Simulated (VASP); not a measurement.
# HfO2 (R3m) in VASP: relaxation of the atoms with PBEsol

Aim: the relaxation of the atoms of HfO2 with PBEsol.

Everything below comes from runs of VASP 6.6.1. Logs are shortened: lines on timing, memory, paths and dates and some standing lists are left out, and cuts for length are marked.

## Step 1: The cell of the first run

The structure is trigonal, space group R3m (No. 160). The conventional cell has a = 7.200 Å, b = 7.200 Å, c = 8.880 Å, α = 90.00°, β = 90.00°, γ = 120.00°. Within 2.4 Å of Hf (site symmetry 3m) lie 6 O at 1.84 to 2.33 Å. Within 2.1 Å of Hf (site symmetry m) lie 2 O at 1.56 to 2.00 Å. O (site symmetry 3m) has 4 Hf at 2.21 to 2.91 Å and 6 O at 2.32 to 2.81 Å within 3.0 Å. O (site symmetry m) has 3 Hf at 1.84 to 2.27 Å and 3 O at 2.27 to 2.32 Å within 2.4 Å. O (site symmetry m) has 2 Hf at 1.56 to 2.33 Å and 3 O at 2.13 to 2.27 Å within 2.4 Å. Within 2.6 Å of O (site symmetry 3m) lie 4 Hf at 2.00 to 2.55 Å and 3 O at 2.13 Å.

## Step 2: Relaxation of the atoms, PBEsol

INCAR

```
PREC = Accurate ; ENCUT = 520
EDIFF = 1E-7 ; ISMEAR = 0
SIGMA = 0.01 ; LREAL = False
LASPH = True ; NELM = 80
ALGO = Normal ; ISIF = 2
LWAVE = False ; LCHARG = False
GGA = PS ; IBRION = 2
NSW = 100 ; EDIFFG = -0.004
```

KPOINTS

```
regular mesh
0
Gamma
  4 4 4
```

POSCAR

```
HfO2
1.0
    5.1030693465      0.0119005220      0.0119005220
    0.0119005220      5.1030693465      0.0119005220
    0.0119005220      0.0119005220      5.1030693465
Hf O
4 8
Direct
    0.0006527903      0.0006527903      0.0006527903
    0.9741086457      0.5066294149      0.5066294149
    0.5066294149      0.9741086457      0.5066294149
    0.5066294149      0.5066294149      0.9741086457
    0.3282812963      0.3282812963      0.3282812963
    0.1369636248      0.1369636248      0.6950602220
    0.1369636248      0.6950602220      0.1369636248
    0.1306582268      0.6912784929      0.6912784929
    0.6950602220      0.1369636248      0.1369636248
    0.6912784929      0.1306582268      0.6912784929
    0.6912784929      0.6912784929      0.1306582268
    0.7138392621      0.7138392621      0.7138392621
```

Potentials or basis: VASP PAW PBE potentials, release 64 (Hf_pv, O).

Launch:

```sh
> cat potpaw_PBE.64/Hf_pv/POTCAR potpaw_PBE.64/O/POTCAR > POTCAR
> mpirun -np 1 vasp_std > vasp.out
```

OUTCAR:

```text
PREC = Accurate
   ENCUT = 520
   EDIFF = 1E-7
   ISMEAR = 0
   LREAL = False
   LASPH = True
   NELM = 80
   ISIF = 2
   GGA = PS
   IBRION = 2
   NSW = 100
   EDIFFG = -0.004

 ion  position               nearest neighbor table
   1  0.001  0.001  0.001-   6 1.84   7 1.84   9 1.84   8 2.33  10 2.33  11 2.33  12 2.55   5 2.91
                             4 3.58   2 3.58   3 3.58   3 3.60   3 3.60   4 3.60   2 3.60   4 3.60
   2  0.974  0.507  0.507-   8 1.56  12 2.00   5 2.21   6 2.27   7 2.27  11 2.58  10 2.58   4 3.37
                             3 3.37   1 3.58   1 3.60   1 3.60   3 3.62   4 3.62   4 3.62   3 3.62
   3  0.507  0.974  0.507-  10 1.56  12 2.00   5 2.21   6 2.27   9 2.27  11 2.58   8 2.58   4 3.37
                             2 3.37   1 3.58   1 3.60   1 3.60   2 3.62   4 3.62   4 3.62   2 3.62
   4  0.507  0.507  0.974-  11 1.56  12 2.00   5 2.21   7 2.27   9 2.27   8 2.58  10 2.58   3 3.37
                             2 3.37   1 3.58   1 3.60   1 3.60   2 3.62   3 3.62   3 3.62   2 3.62
   5  0.328  0.328  0.328-   2 2.21   3 2.21   4 2.21   1 2.91
   6  0.137  0.137  0.695-   1 1.84   2 2.27   3 2.27
   7  0.137  0.695  0.137-   1 1.84   2 2.27   4 2.27
   8  0.131  0.691  0.691-   2 1.56   1 2.33   3 2.58   4 2.58
   9  0.695  0.137  0.137-   1 1.84   3 2.27   4 2.27
  10  0.691  0.131  0.691-   3 1.56   1 2.33   2 2.58   4 2.58
  11  0.691  0.691  0.131-   4 1.56   1 2.33   3 2.58   2 2.58
  12  0.714  0.714  0.714-   2 2.00   3 2.00   4 2.00   1 2.55

  LATTYP: Found a trigonal (rhomboedric) cell.
 ALAT       =     5.1030970988
 COS(alpha) =     0.0046694520

  Lattice vectors:

 A1 = (   5.1030693465,   0.0119005220,   0.0119005220)
 A2 = (   0.0119005220,   5.1030693465,   0.0119005220)
 A3 = (   0.0119005220,   0.0119005220,   5.1030693465)

Analysis of symmetry for initial positions (statically):
=====================================================================
 Subroutine PRICEL returns:
 Original cell was already a primitive cell.

 Routine SETGRP: Setting up the symmetry group for a
 trigonal (rhombohedral) supercell.

 Subroutine GETGRP returns: Found  6 space group operations
 (whereof  6 operations were pure point group operations)
 out of a pool of 12 trial point group operations.

The static configuration has the point symmetry C_3v.

Analysis of symmetry for dynamics (positions and initial velocities):
=====================================================================
 Subroutine PRICEL returns:
 Original cell was already a primitive cell.

 Routine SETGRP: Setting up the symmetry group for a
 trigonal (rhombohedral) supercell.

 Subroutine GETGRP returns: Found  6 space group operations
 (whereof  6 operations were pure point group operations)
 out of a pool of 12 trial point group operations.

The dynamic configuration has the point symmetry C_3v.

 Subroutine INISYM returns: Found  6 space group operations
 (whereof  6 operations are pure point group operations),
 and found     1 'primitive' translations

----------------------------------------------------------------------------------------

                                     Primitive cell

  volume of cell :     132.8885

  direct lattice vectors                    reciprocal lattice vectors
     5.103069346  0.011900522  0.011900522     0.195962622 -0.000455928 -0.000455928
     0.011900522  5.103069346  0.011900522    -0.000455928  0.195962622 -0.000455928
     0.011900522  0.011900522  5.103069346    -0.000455928 -0.000455928  0.195962622

  length of vectors
     5.103097099  5.103097099  5.103097099     0.195963683  0.195963683  0.195963683

  position of ions in fractional coordinates (direct lattice)
     0.000652790  0.000652790  0.000652790
     0.974108646  0.506629415  0.506629415
     0.506629415  0.974108646  0.506629415
     0.506629415  0.506629415  0.974108646
     0.328281296  0.328281296  0.328281296
     0.136963625  0.136963625  0.695060222
     0.136963625  0.695060222  0.136963625
     0.130658227  0.691278493  0.691278493
     0.695060222  0.136963625  0.136963625
     0.691278493  0.130658227  0.691278493
     0.691278493  0.691278493  0.130658227
     0.713839262  0.713839262  0.713839262

  ion indices of the primitive-cell ions
   primitive index   ion index
                 1           1
                 2           2
                 3           3
                 4           4
                 5           5
                 6           6
                 7           7
                 8           8
                 9           9
                10          10
                11          11
                12          12

----------------------------------------------------------------------------------------

 KPOINTS: regular mesh

Automatic generation of k-mesh.
 Grid dimensions read from file:
 generate k-points for:    4    4    4

 Generating k-lattice:

  Cartesian coordinates                     Fractional coordinates (reciprocal lattice)
     0.048990656 -0.000113982 -0.000113982     0.250000000  0.000000000  0.000000000
    -0.000113982  0.048990656 -0.000113982     0.000000000  0.250000000  0.000000000
    -0.000113982 -0.000113982  0.048990656     0.000000000  0.000000000  0.250000000

  Length of vectors
     0.048990921  0.048990921  0.048990921

  Shift w.r.t. Gamma in fractional coordinates (k-lattice)
     0.000000000  0.000000000  0.000000000

 Subroutine IBZKPT returns following result:
 ===========================================

 Found     13 irreducible k-points:

 Following reciprocal coordinates:
            Coordinates               Weight
  0.000000  0.000000  0.000000      1.000000
  0.250000  0.000000  0.000000      6.000000
  0.500000  0.000000  0.000000      3.000000
  0.250000  0.250000  0.000000      6.000000
  0.500000  0.250000  0.000000     12.000000
 -0.250000  0.250000  0.000000      6.000000
  0.500000  0.500000  0.000000      3.000000
  0.250000  0.250000  0.250000      2.000000
  0.500000  0.250000  0.250000      6.000000
 -0.250000  0.250000  0.250000      6.000000
  0.500000  0.500000  0.250000      6.000000
 -0.250000  0.500000  0.250000      6.000000
  0.500000  0.500000  0.500000      1.000000
   k-points           NKPTS =     13   k-points in BZ     NKDIM =     13   number of bands    NBANDS=     52
   number of dos      NEDOS =    301   number of ions     NIONS =     12
   total plane-waves  NPLWV =  64000
   dimension x,y,z NGX =    40 NGY =   40 NGZ =   40
   dimension x,y,z NGXF=    80 NGYF=   80 NGZF=   80
   ions per type =               4   8
   NGX,Y,Z   is equivalent  to a cutoff of  13.03, 13.03, 13.03 a.u.
   NGXF,Y,Z  is equivalent  to a cutoff of  26.06, 26.06, 26.06 a.u.
 SYSTEM =  unknown system
   PREC   = accura    normal or accurate (medium, high low for compatibility)
   ISTART =      0    job   : 0-new  1-cont  2-samecut
   ICHARG =      2    charge: 1-file 2-atom 10-const
   ISPIN  =      1    spin polarized calculation?
   LNONCOLLINEAR =      F non collinear calculations
   LSORBIT =      F    spin-orbit coupling
   LASPH  =      T    aspherical Exc in radial PAW
   ENCUT  =  520.0 eV  38.22 Ry    6.18 a.u.   9.49  9.49  9.49*2*pi/ulx,y,z
   NELM   =     80;   NELMIN=  2; NELMDL= -5     # of ELM steps
   EDIFF  = 0.1E-06   stopping-criterion for ELM
   LREAL  =      F    real-space projection
   EDIFFG = -.4E-02   stopping-criterion for IOM
   NSW    =    100    number of steps for IOM
   IBRION =      2    ionic relax: 0-MD 1-quasi-New 2-CG
   NFREE  =      1    steps in history (QN), initial steepest desc. (CG)
   ISIF   =      2    stress and relaxation
   ISYM   =      2    0-nonsym 1-usesym 2-fastsym
   POTIM  = 0.5000    time-step for ionic-motion
   TEBEG  =    0.0;   TEEND  =   0.0 temperature during run
   PSTRESS=    0.0 pullay stress
   NELECT =      88.0000    total number of electrons
   NUPDOWN=      -1.0000    fix difference up-down
   EMIN   =  10.00;   EMAX   =-10.00  energy-range for DOS
   EFERMI =   0.00;   METHOD = LEGACY
   ISMEAR =     0;   SIGMA  =   0.01  broadening in eV -4-tet -1-fermi 0-gaus
   EFERMI_NEDOS =   21; number of points for ismear=-14 and -15
   IALGO  =     38    algorithm
   IMIX   =      4    mixing-type and parameters
     AMIX     =   0.40;   BMIX     =  1.00
     AMIX_MAG =   1.60;   BMIX_MAG =  1.00
  volume/ion in A,a.u.               =      11.07        74.73
  Fermi-wavevector in a.u.,A,eV,Ry     =   1.426943  2.696531 27.703723  2.036166
  Thomas-Fermi vector in A             =   2.547166
   LORBIT       =      0    0 simple, 1 ext, 2 COOP (PROOUT), +10 PAW based schemes
   GGA     = PS    functional components
   LHFCALC =     F    Hartree Fock is set to
   AEXX    =    0.0000 exact exchange contribution
   IVDW    =     0    specifies the selected vdW correction
   LEPSILON=     F    determine dielectric tensor
   LRPA    =     F    only Hartree local field effects (RPA)
 conjugate gradient relaxation of ions
 non-spin polarized calculation
 Gauss-broadening in eV      SIGMA  =   0.01
  energy-cutoff  :      520.00
  volume of cell :      132.89
 maximum number of plane-waves:      3623
 NGX is ok and might be reduce to    40
   NGX = 19   NGY = 19   NGZ = 19

--------------------------------------- Ionic step        1  -------------------------------------------

 number of electron      88.0000005 magnetization

 Free energy of the ion-electron system (eV)
  ---------------------------------------------------
  ext. energy  EPLUGINS =         0.00000000
  ---------------------------------------------------
  free energy    TOTEN  =      -108.53967824 eV

  energy without entropy =     -108.53967824  energy(sigma->0) =     -108.53967824

------------------------ aborting loop because EDIFF is reached ----------------------------------------

  FORCE on cell =-STRESS in cart. coord.  units (eV):
  Direction    XX          YY          ZZ          XY          YZ          ZX
  --------------------------------------------------------------------------------------
  -------------------------------------------------------------------------------------
  Total       46.6823704     46.6823704     46.6823704     23.4075032     23.4075032     23.4075032
  in kB      562.8285854    562.8285854    562.8285854    282.2138596    282.2138596    282.2138596
  external PRESSURE =     562.8285854 kB  Pullay stress =       0.0000000 kB
[... 119 lines left out ...]
  FREE ENERGIE OF THE ION-ELECTRON SYSTEM (eV)
  ---------------------------------------------------
  free  energy   TOTEN  =      -111.5658301499 eV

  energy  without entropy=     -111.5658301499  energy(sigma->0) =     -111.56583015

[... ionic steps 4 to 34 ...]

--------------------------------------- Ionic step       35  -------------------------------------------

 number of electron      88.0000004 magnetization

------------------------ aborting loop because EDIFF is reached ----------------------------------------
[... 87 lines left out ...]
--------------------------------------- Ionic step       37  -------------------------------------------

 number of electron      88.0000004 magnetization

 Free energy of the ion-electron system (eV)
  ---------------------------------------------------
  ext. energy  EPLUGINS =         0.00000000
  ---------------------------------------------------
  free energy    TOTEN  =      -126.62676372 eV

  energy without entropy =     -126.62676372  energy(sigma->0) =     -126.62676372

 E-fermi :   3.4400     XC(G=0): -11.9935

 val. band max:        3.3149728462   @ k =   0.5000   0.0000   0.0000
 cond. band min:       7.5635001594   @ k =   0.0000   0.0000   0.0000
 fundamental gap:      4.2485273132
 Fermi energy:         3.4400083432

 k-point     1 :       0.0000    0.0000    0.0000
  band No.  band energies     occupation
      1     -26.1519      2.00000
      2     -26.1421      2.00000
      3     -26.1421      2.00000
      4     -25.9024      2.00000
      5     -25.9024      2.00000
      6     -25.8972      2.00000
[... 743 lines left out ...]
  FREE ENERGIE OF THE ION-ELECTRON SYSTEM (eV)
  ---------------------------------------------------
  free  energy   TOTEN  =      -126.6267637200 eV

  energy  without entropy=     -126.6267637200  energy(sigma->0) =     -126.62676372

 reached required accuracy - stopping structural energy minimisation
```

It took 71 min on 1 thread of Oxide Virtual Turin-like, shared host; peak memory 0.24 GiB.

What came out:

```yaml
Free_energy: -126.6268 eV
Energy_gained_by_relaxing: 1507.3 meV/atom
Ionic_steps: 37
Pressure_after_relaxing: -7.8 GPa
Largest_force_after_relaxing: 0.003 eV/Å
Band_gap_on_the_k_mesh: 4.25 eV (least direct gap 4.29 eV)
```

Forces in eV/Å, atoms in the order of the input:
```
Hf  -0.002 -0.002 -0.002
Hf   0.000  0.000  0.000
Hf   0.000  0.000  0.000
Hf   0.000  0.000  0.000
O    0.001  0.001  0.001
O    0.001  0.001  0.002
O    0.001  0.002  0.001
O   -0.002 -0.001 -0.001
O    0.002  0.001  0.001
O   -0.001 -0.002 -0.001
O   -0.001 -0.001 -0.002
O    0.001  0.001  0.001
```

Step by step:
```
step  energy change (eV)  largest force (eV/Å)  pressure (GPa)
   1              0.0000               20.8780           56.28
   2              0.5535                8.7946           18.65
   3             -3.0262                6.7955           11.22
   4             -4.4685                5.8057            8.56
   5             -9.3150                5.4522            1.65
   6             -9.7042                4.7803           10.84
   7             -9.9701                4.9154            3.56
   8            -10.0391                4.7668            5.86
   9            -13.4279                3.6501           -0.41
  10            -13.4571                4.0578           -0.51
  11            -16.0345                3.3094           -4.16
  12            -16.7981                4.6649           -6.59
  13            -17.7708                1.3860           -6.30
  14            -17.8732                0.9989           -7.23
  15            -17.9644                1.2163           -7.35
  16            -17.9647                1.2561           -7.34
  17            -18.0182                0.2738           -7.45
  18            -18.0182                0.2763           -7.45
  19            -18.0325                0.2736           -7.61
  20            -18.0334                0.2925           -7.64
  21            -18.0427                0.2081           -7.54
  22            -18.0487                0.1697           -7.30
  23            -18.0581                0.1546           -7.33
  24            -18.0714                0.2407           -7.31
  25            -18.0799                0.1158           -7.40
  26            -18.0822                0.1334           -7.45
  27            -18.0850                0.0860           -7.50
  28            -18.0858                0.1155           -7.54
  29            -18.0866                0.0545           -7.65
  30            -18.0866                0.0499           -7.69
  31            -18.0870                0.0240           -7.75
  32            -18.0870                0.0281           -7.75
  33            -18.0870                0.0280           -7.77
  34            -18.0870                0.0100           -7.76
  35            -18.0871                0.0059           -7.78
  36            -18.0871                0.0087           -7.79
  37            -18.0871                0.0033           -7.80
```

Final structure:
```xyz
12
Lattice="5.1031 0.0119 0.0119 0.0119 5.1031 0.0119 0.0119 0.0119 5.1031" Properties=species:S:1:pos:R:3 pbc="T T T"
Hf    4.9114    4.9114    4.9114
Hf    4.9105    2.3620    2.3620
Hf    2.3620    4.9105    2.3620
Hf    2.3620    2.3620    4.9105
O     1.2281    1.2281    1.2281
O     0.9677    0.9677    3.7397
O     0.9677    3.7397    0.9677
O     1.2324    3.4795    3.4795
O     3.7397    0.9677    0.9677
O     3.4795    1.2324    3.4795
O     3.4795    3.4795    1.2324
O     3.7474    3.7474    3.7474
```

Caveat: the PAW data sets were made with another functional, which shifts forces and pressure a little; spin-orbit coupling is left out, which moves the levels of the heavy elements. A k mesh can miss the band edges.
